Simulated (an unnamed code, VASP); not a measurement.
**ScGaS: VASP beside the unnamed code**

Contents of INCAR:

```
PREC = Accurate
ENCUT = 600
EDIFF = 1E-6
ISMEAR = 0
SIGMA = 0.1
LREAL = False
LASPH = True
NELM = 100
ALGO = Normal
ISIF = 3
LWAVE = False
LCHARG = False
GGA = PE
IBRION = 2
NSW = 90
EDIFFG = -0.04
```

The input KPOINTS:

```
Automatic mesh
0
Gamma
  6 6 4
```

POSCAR

```
ScGaS
1.0
    3.5069621700      0.0000000000      0.0000000000
    0.0000000000      3.5069621700      0.0000000000
    0.0000000000      0.0000000000      4.9707813900
Sc Ga S
1 1 1
Direct
    0.5000000000      0.5000000000      0.5000000000
    0.5000000000      0.5000000000      0.0000000000
    0.0000000000      0.0000000000      0.0000000000
```

Input for the unnamed code:

```yaml
crystal:
  lattice:
    - [3.50696217, 0.0, 0.0]
    - [0.0, 3.50696217, 0.0]
    - [0.0, 0.0, 4.97078139]
  atoms:
    - { symbol: Sc, position: [0.5, 0.5, 0.5] }
    - { symbol: Ga, position: [0.5, 0.5, 0.0] }
    - { symbol: S, position: [0.0, 0.0, 0.0] }
basis:
  ecutwfc: 420
kpoints:
  mp_grid: { grid: [6, 6, 4] }
hamiltonian:
  xc: pbe
scf:
  occupations: { method: gaussian, width: 0.1 }
  lower_state_search: "off"
output:
  forces: true
  stress: true
  eigenvalues: true
relax:
  adjacent_minimum: "off"
  f_tol: 0.04
  max_steps: 70
  cell: { stress_tol: 0.4 }
```

Alike in both runs: task relaxation of cell and atoms; functional PBE; k mesh 6 × 6 × 4; occupations gaussian, width 0.1 eV; no spin polarisation.

|  | VASP | unnamed code |
| --- | --- | --- |
| version | VASP 6.6.1 | unnamed code |
| potentials or method | VASP PAW PBE potentials, release 64 (Sc_sv, Ga_d, S), cutoff 600 eV | scalar-relativistic, plane waves, PAW |
| valence electrons in the cell | 30 | 30 |

```csv
,VASP,unnamed code,unnamed code less VASP
"gap on the k mesh at the Fermi level, each at its own relaxed structure (eV)",none,none,-
relaxed volume (Å³/atom),23.83,23.81,-0.017
relaxed cell length with the largest relative difference (Å),5.441,5.425,-0.0160
```

A gap of «none» marks a metal or a gap that the smearing closes.

Noted on VASP's run: the volume moved by over 15 %.

How long it took:

- unnamed code: 30 s of wall time on 1 thread of an Intel Xeon at 2.5 GHz (Skylake/Cascade Lake), started by `dft run input.yaml --threads 1 --pin off --max-ram 2560MiB --backend cpu --events-out ev --progress --plain --runs-dir out`.

Each time is that of a single run on a shared host, so it is rough. The unnamed code's time covers its whole relaxation, of 5 steps. The unnamed code was a development build. These times show the scale of the cost.
